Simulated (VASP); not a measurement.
A run of VASP 6.6.1 is set up as follows.

INCAR

```
SYSTEM = Rh2O
PREC = Accurate ; ENCUT = 520
EDIFF = 1E-6 ; ISMEAR = -1
SIGMA = 0.06122561905347299 ; LREAL = .FALSE.
LASPH = .TRUE. ; NELM = 60
ALGO = Normal ; ISIF = 2
LWAVE = .FALSE. ; LCHARG = .FALSE.
GGA = PE ; NBANDS = 25
```

File KPOINTS:

```
Automatic mesh
0
G
  12 12 12
  0 0 0
```

File POSCAR:

```
Rh2O
1.0
    0.0000000000      2.7411552139      2.7411552139
    2.7411552139      0.0000000000      2.7411552139
    2.7411552139      2.7411552139      0.0000000000
Rh O
2 1
Direct
    0.2500000000      0.2500000000      0.2500000000
    0.7500000000      0.7500000000      0.7500000000
    0.0000000000      0.0000000000      0.0000000000
```

Potentials or basis: VASP PAW PBE potentials, release 64 (Rh_pv, O).

Run with:

```bash
$ cat potpaw_PBE.64/Rh_pv/POTCAR potpaw_PBE.64/O/POTCAR > POTCAR
$ mpirun -np 1 vasp_std > vasp.out
```

What does it give for the pressure?

-9.2 GPa.

Estimate the band gap on the k mesh.

zero (bands 18 and 19 overlap by 0.49 eV).

Caveat: the cell stands under tension.

The PBE single point behind this (3 atoms in its input) needed 74 s (wall time) on one MPI rank of AMD EPYC 9755. The host was shared, so the time is rough.
